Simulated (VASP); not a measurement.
Runs of VASP 6.6.1 on NaHF2. The structure is that of space group R-3m (No. 166), or close to it. The cells are those of the table. 

```tsv
task	cell	k mesh	cutoff (eV)	smearing	gap on the mesh (eV)	pressure (GPa)	largest force (eV/Å)
single point	a = 5.013, b = 4.993, c = 4.989 Å, angles 40.7, 40.8, 40.7°, 4 atoms	8 × 8 × 8	520	gaussian 0.01 eV	6.88	0.0	0.06
relaxation of the atoms	atoms relaxed from a = 4.977 Å, angles 40.9°, 4 atoms	8 × 8 × 8	520	gaussian 0.01 eV	6.89	0.1	-
relaxation of the atoms	atoms relaxed from a = 4.973 Å, angles 40.7°, 4 atoms	8 × 8 × 8	520	gaussian 0.01 eV	6.92	0.4	-
single point	a = 4.998 Å, angles 40.7°, 4 atoms	12 × 12 × 12	520	fermi-dirac 0.1 eV	6.88	0.0	0.06
relaxation of cell and atoms	relaxed from a = 5.003 Å, angles 40.6°, 4 atoms	12 × 12 × 12	600	fermi-dirac 0.1 eV	6.90	0.0	-
single point	a = 5.023 Å, angles 40.7°, 4 atoms	8 × 8 × 8	520	gaussian 0.01 eV	6.83	(a)	0.06
single point	a = 5.019 Å, angles 40.5°, 4 atoms	8 × 8 × 8	520	gaussian 0.01 eV	6.86	-0.3	0.06
single point	a = 4.973 Å, angles 40.7°, 4 atoms	8 × 8 × 8	520	gaussian 0.01 eV	(b)	0.5	0.06
```

Alike in all rows: level PBEsol; potentials or basis VASP PAW PBE potentials, release 64 (Na_pv, H, F); no spin polarisation.

Problem. Fill in the values left out.

Solution. (a) -0.6; (b) 6.93.

Caveats: the PAW data sets were made with another functional, which shifts forces and pressure a little.

A k mesh can miss the band edges.

Wall time of the runs with 4 atoms in the input: PBEsol single point (5 runs), 48 s to 6.2 min each; PBEsol relaxation (2 runs), 3.9 to 4.5 min each; PBEsol cell relaxation, 19 min. They ran on one MPI rank of Intel Xeon 6975P-C (Granite Rapids) or Intel Xeon 8259CL. Launch command: `mpirun -np 1 vasp_std > vasp.out`. This isn't a like-for-like benchmark. The hosts were shared, so the times are rough.
